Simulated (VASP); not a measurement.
Input of a VASP 6.6.1 run:

Contents of INCAR:

```
SYSTEM = InGaSbP
ALGO = Normal
EDIFF = 1E-6
ENCUT = 400
GGA = PE
GGA_COMPAT = .False.
ISIF = 2
ISMEAR = 0
LASPH = .True.
LCHARG = .True.
LELF = .True.
LREAL = .False.
LVHAR = .True.
LWAVE = .False.
NBANDS = 46
NELM = 120
PREC = Accurate
SIGMA = 0.03
```

The input KPOINTS:

```
k-points
0
Gamma
  6 4 4
  0 0 0
```

POSCAR

```
InGaSbP
1.0
    4.3941958060      0.0000000000      0.0000000000
    0.0000000000      6.2143313058      0.0000000000
    0.0000000000      0.0000000000      8.5016543552
Ga Sb In P
2 2 2 2
Direct
    0.0000000000      0.0000000000      0.0000000000
    0.5000000000      0.5000000000      0.2584262240
    0.5000000000      0.2500000000      0.0000000000
    0.0000000000      0.7500000000      0.2584262240
    0.0000000000      0.0000000000      0.5081599712
    0.5000000000      0.5000000000      0.7502662527
    0.5000000000      0.2500000000      0.5081599712
    0.0000000000      0.7500000000      0.7502662527
```

Potentials or basis: VASP PAW PBE potentials, release 64 (Ga_d, Sb, In_d, P).

Command:

```bash
$ cat potpaw_PBE.64/Ga_d/POTCAR potpaw_PBE.64/Sb/POTCAR potpaw_PBE.64/In_d/POTCAR potpaw_PBE.64/P/POTCAR > POTCAR
$ mpirun -np 1 vasp_std > vasp.out
```

Estimate the pressure.

-0.7 GPa.

Estimate the largest force.

1.916 eV/Å.

Stress tensor (GPa, compression positive):
```
-2.67  0.00  0.00
 0.00 -1.18  0.00
 0.00  0.00  1.89
```

Timing: the PBE single point behind this (8 atoms in its input) took 8.8 min (wall time) on one MPI rank of Intel Xeon 8259CL. The host was shared, so the time is rough.
